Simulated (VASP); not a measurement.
A run of VASP 6.6.1:

The input POSCAR:

```
InSe
1.0
    2.0000000000      1.1547005384      8.4400000000
   -2.0000000000      1.1547005384      8.4400000000
    0.0000000000     -2.3094010768      8.4400000000
In Se
2 2
Direct
    0.8886000000      0.8886000000      0.8886000000
    0.0000000000      0.0000000000      0.0000000000
    0.1719000000      0.1719000000      0.1719000000
    0.3835000000      0.3835000000      0.3835000000
```

Contents of INCAR.step1:

```
PREC = Accurate
ENCUT = 550
ISMEAR = -1
SIGMA = 0.05
LREAL = F
LASPH = T
NELM = 120
NBANDS = 27
GGA = PE
ALGO = Normal
EDIFF = 1E-5
LWAVE = T
LCHARG = F
GGA_COMPAT = F
KPAR = 8
```

The input INCAR.step2:

```
PREC = Accurate
ENCUT = 550
EDIFF = 1E-6
ISMEAR = -1
SIGMA = 0.05
LREAL = F
LASPH = T
NELM = 120
ALGO = Normal
ISIF = 2
LWAVE = F
LCHARG = T
METAGGA = R2SCAN
LMIXTAU = T
LVHAR = T
NBANDS = 27
ISTART = 1
GGA_COMPAT = F
KPAR = 8
```

KPOINTS

```
Automatic mesh
0
Gamma
  5 5 5
```

Potentials or basis: VASP PAW PBE potentials, release 64 (In_d, Se).

The run is started by

```console
$ cat potpaw_PBE.64/In_d/POTCAR potpaw_PBE.64/Se/POTCAR > POTCAR
$ cp INCAR.step1 INCAR
$ mpirun -np 8 vasp_std > vasp.out
$ cp INCAR.step2 INCAR
$ mpirun -np 8 vasp_std > vasp.out
```

Hardware: 8 MPI ranks on Intel(R) Xeon(R) Platinum 8259CL CPU @ 2.50GHz (Skylake/Cascade Lake), with other jobs on the host.

Estimate the wall time of this run.

It took 14 min on 8 MPI ranks on Intel(R) Xeon(R) Platinum 8259CL CPU @ 2.50GHz (Skylake/Cascade Lake) (shared host), peak memory 0.8 GiB a rank. Counts: k points 19.
